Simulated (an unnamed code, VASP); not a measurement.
# Two plane-wave programs on Pd

Contents of INCAR:

```
SYSTEM = Pd
PREC     = Accurate       ! precision mode
ENCUT    = 600            ! plane-wave cutoff, eV
EDIFF    = 1E-7           ! SCF threshold, eV
ISMEAR   = 0              ! smearing method
SIGMA    = 0.1            ! smearing width, eV
LREAL    = .FALSE.        ! projectors in reciprocal space
LASPH    = .TRUE.         ! aspherical terms in the spheres
NELM     = 80             ! most SCF steps
ALGO     = Normal         ! electronic algorithm
ISIF     = 3              ! what is computed and relaxed
LWAVE    = .FALSE.        ! write WAVECAR
LCHARG   = .FALSE.        ! write CHGCAR
GGA      = PS             ! functional
IBRION   = 2              ! ionic algorithm
NSW      = 80             ! ionic steps
EDIFFG   = -0.05          ! ionic threshold
```

File KPOINTS:

```
Automatic mesh
0
G
  12 12 2
  0 0 0
```

POSCAR

```
Pd
1.0
    2.7862087092      0.0000000000      0.0000000000
   -1.3931043546      2.4129275224      0.0000000000
    0.0000000000      0.0000000000      9.0997079698
Pd
4
Direct
    0.0000000000      0.0000000000      0.0000000000
    0.0000000000      0.0000000000      0.5000000000
    0.3333333333      0.6666666667      0.2500000000
    0.6666666667      0.3333333333      0.7500000000
```

Input for the unnamed code:

```yaml
crystal:
  lattice:
    - [2.7862087092, 0.0, 0.0]
    - [-1.3931043546, 2.4129275224, 0.0]
    - [0.0, 0.0, 9.0997079698]
  atoms:
    - { symbol: Pd, position: [0.0, 0.0, 0.0] }
    - { symbol: Pd, position: [0.0, 0.0, 0.5] }
    - { symbol: Pd, position: [0.3333333333, 0.6666666667, 0.25] }
    - { symbol: Pd, position: [0.6666666667, 0.3333333333, 0.75] }
basis:
  ecutwfc: 420
kpoints:
  mp_grid: { grid: [12, 12, 2] }
hamiltonian:
  xc: pbesol
scf:
  occupations: { method: gaussian, width: 0.1 }
output:
  forces: true
  stress: true
  eigenvalues: true
relax:
  adjacent_minimum: "off"
  f_tol: 0.05
  max_steps: 60
  cell: { stress_tol: 0.5 }
```

Alike in both runs: task relaxation of cell and atoms; functional PBEsol; k mesh 12 × 12 × 2; occupations gaussian, width 0.1 eV; no spin polarisation.

|  | VASP | unnamed code |
| --- | --- | --- |
| version | VASP 6.6.1 | unnamed code |
| potentials or method | VASP PAW PBE potentials, release 64 (Pd) | scalar-relativistic, plane waves, PAW |
| plane-wave cutoff (eV) | 600 | 420 |
| valence electrons in the cell | 40 | 72 |

|  | VASP | unnamed code | unnamed code less VASP |
| --- | --- | --- | --- |
| gap on the k mesh at the Fermi level, each at its own relaxed structure (eV) | none | none | - |
| relaxed volume (Å³/atom) | 14.57 | 14.57 | 0.000 |
| relaxed length of the cell vector where the two differ most in proportion (Å) | 8.964 | 8.986 | +0.0225 |

VASP's potentials were made for PBE, not for PBEsol. A gap of «none» marks a metal or a gap that the smearing closes. VASP's potentials hold 40 valence electrons a cell and the unnamed code's 72, so a difference there can come from the potentials and not from the codes.

Noted on VASP's run: too few bands were computed for a metal, which touches its energy and stress.

Cost of the runs:

- unnamed code: 20 s of wall time on 1 thread of an Arm Neoverse V2, started by `dft run input.yaml --threads 1 --pin off --max-ram 2560MiB --backend cpu --events-out ev --progress --plain --runs-dir out`.

Each time is that of a single run on a shared host, so it is rough. The unnamed code's time covers its whole relaxation, of 5 steps. The unnamed code was a development build. These times show the scale of the cost.
